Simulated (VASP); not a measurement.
Set up this calculation in VASP 6.6.1, as the native input.

* Task: single point
* Functional: PBE
* Dispersion: D3(BJ)
* Potentials or basis: VASP PAW PBE potentials, release 64 (Ge_d, Sb)
* Cutoff: 410 eV
* k mesh: 9 × 9 × 1
* Occupations: gaussian, width 0.1 eV
* Spin: no spin polarisation
* Dipole correction: yes
* Further INCAR settings: ALGO = Normal; EDIFF = 1e-06; NBANDS = 27; NELMDL = -8

The structure of GeSb lies in POSCAR:

```
GeSb
1.0
    4.0457706693      0.0000000000      0.0000000000
   -2.0228853346      3.5037401775      0.0000000000
    0.0000000000      0.0000000000     19.8341998421
Ge Sb
2 2
Direct
    0.3333333333      0.6666666667      0.2613798927
    0.6666666667      0.3333333333      0.2268808440
    0.6666666667      0.3333333333      0.5815308878
    1.0000000000      0.0000000000      0.4983443297
```

This cell differs from its parent crystal: layers slid over each other.

One way to write it, as run:

INCAR

```
SYSTEM = GeSb
ALGO = Normal ; DIPOL = 0.5 0.5 0.392
EDIFF = 1E-6 ; ENCUT = 410
GGA = PE ; GGA_COMPAT = .False.
IDIPOL = 3 ; ISIF = 2
ISMEAR = 0 ; IVDW = 12
LASPH = .True. ; LCHARG = .False.
LDIPOL = .True. ; LREAL = .False.
LWAVE = .False. ; NBANDS = 27
NELM = 120 ; NELMDL = -8
PREC = Accurate ; SIGMA = 0.1
```

KPOINTS

```
k-points
0
Gamma
  9 9 1
  0 0 0
```

Potentials or basis: VASP PAW PBE potentials, release 64 (Ge_d, Sb).

The run is started by

```sh
$ cat potpaw_PBE.64/Ge_d/POTCAR potpaw_PBE.64/Sb/POTCAR > POTCAR
$ mpirun -np 1 vasp_std > vasp.out
```

It gave:

* Largest force: 0.253 eV/Å
* Band gap on the k mesh: 0.02 eV
* Dispersion energy per atom: -0.225 eV

Caveat: the cell differs from its parent crystal (layers slid over each other); spin-orbit coupling is left out, which moves the levels of the heavy elements.

Wall time 4.2 min on 1 thread of Intel Xeon 8481C, on a shared host, peak memory 0.35 GiB.
